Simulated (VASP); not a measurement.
Runs of VASP 6.6.1 on TiSi2. The structure is that of space group Fddd (No. 70), or close to it. The cells are those of the table. 

| level | U | cell | gap on the mesh (eV) | pressure (GPa) | largest force (eV/Å) |
| --- | --- | --- | --- | --- | --- |
| PBE+U | Ti d U = 2.0 eV | a = 5.927, b = 4.887, c = 4.761 Å, angles 75.8, 53.1, 51.1°, 6 atoms | none | (a) | 0.05 |
| PBE+U | Ti d U = 3.0 eV | a = 5.927, b = 4.887, c = 4.761 Å, angles 75.8, 53.1, 51.1°, 6 atoms | none | 5.7 | 0.08 |
| r2SCAN | - | a = 6.005, b = 4.951, c = 4.823 Å, angles 75.8, 53.1, 51.1°, 6 atoms | none | (b) | 0.04 |
| r2SCAN | - | a = 5.966, b = 4.919, c = 4.792 Å, angles 75.8, 53.1, 51.1°, 6 atoms | none | -2.8 | 0.03 |
| PBE+U | Ti d U = 1.0 eV | a = 5.927, b = 4.887, c = 4.761 Å, angles 75.8, 53.1, 51.1°, 6 atoms | none | 3.3 | 0.01 |
| r2SCAN | - | a = 6.043, b = 4.983, c = 4.854 Å, angles 75.8, 53.1, 51.1°, 6 atoms | none | -7.7 | 0.05 |

Alike in all rows: task single point; potentials or basis VASP PAW PBE potentials, release 64 (Ti_sv, Si); no spin polarisation; k mesh 7 × 7 × 7; cutoff (eV) 520; smearing fermi-dirac 0.05 eV.

**Question.** Fill in the values left out.

**Answer.** (a) 4.4; (b) -5.4.

Caveats: the cell stands under pressure (at least some runs); U without spin polarisation on a metal has little footing (at least some runs); the U is typed as a test and isn't derived for this compound (at least some runs); the PAW data sets were made with another functional, which shifts forces and pressure a little (at least some runs); the cell stands under tension (at least some runs).

A gap of «none» marks levels without a gap at the run's occupations.

Wall-clock times with 6 atoms in the input: PBE+U single point (3 runs), 82 s to 5.2 min each; r2SCAN single point (3 runs), 19 to 23 min each. They ran on one MPI rank of various AMD EPYC and Intel Xeon processors. Launch command: `mpirun -np 1 vasp_std > vasp.out`. This isn't a like-for-like benchmark. The hosts were shared with other jobs, which can slow a run.
